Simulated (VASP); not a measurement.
A run of VASP 6.6.1 is set up as follows.

INCAR

```
PREC = Accurate
ENCUT = 500
EDIFF = 1E-6
ISMEAR = -1
SIGMA = 0.1
LREAL = False
LASPH = True
NELM = 120
ALGO = Normal
ISIF = 2
LWAVE = False
LCHARG = False
GGA = PE
NBANDS = 56
GGA_COMPAT = False
```

File KPOINTS:

```
Automatic mesh
0
Gamma
  7 7 7
```

Contents of POSCAR:

```
SiMo3
1.0
    4.8871360000      0.0000000000      0.0000000000
    0.0000000000      4.8871360000      0.0000000000
    0.0000000000      0.0000000000      4.8871360000
Si Mo
2 6
Direct
    0.0000000000      0.0000000000      0.0000000000
    0.5000000000      0.5000000000      0.5000000000
    0.2500000000      0.0000000000      0.5000000000
    0.5000000000      0.7500000000      0.0000000000
    0.7500000000      0.0000000000      0.5000000000
    0.5000000000      0.2500000000      0.0000000000
    0.0000000000      0.5000000000      0.7500000000
    0.0000000000      0.5000000000      0.2500000000
```

Potentials or basis: VASP PAW PBE potentials, release 64 (Si, Mo_sv).

Command:

```console
$ cat potpaw_PBE.64/Si/POTCAR potpaw_PBE.64/Mo_sv/POTCAR > POTCAR
$ mpirun -np 1 vasp_std > vasp.out
```

Estimate the pressure.

3.4 GPa.

Estimate the band gap on the k mesh.

zero (bands 46 and 47 overlap by 1.97 eV).

Caveat: the cell stands under pressure.

Timing: the PBE single point behind this (8 atoms in its input) took 3 min (wall time) on one MPI rank of Intel Xeon 8481C. The host was shared with other jobs.
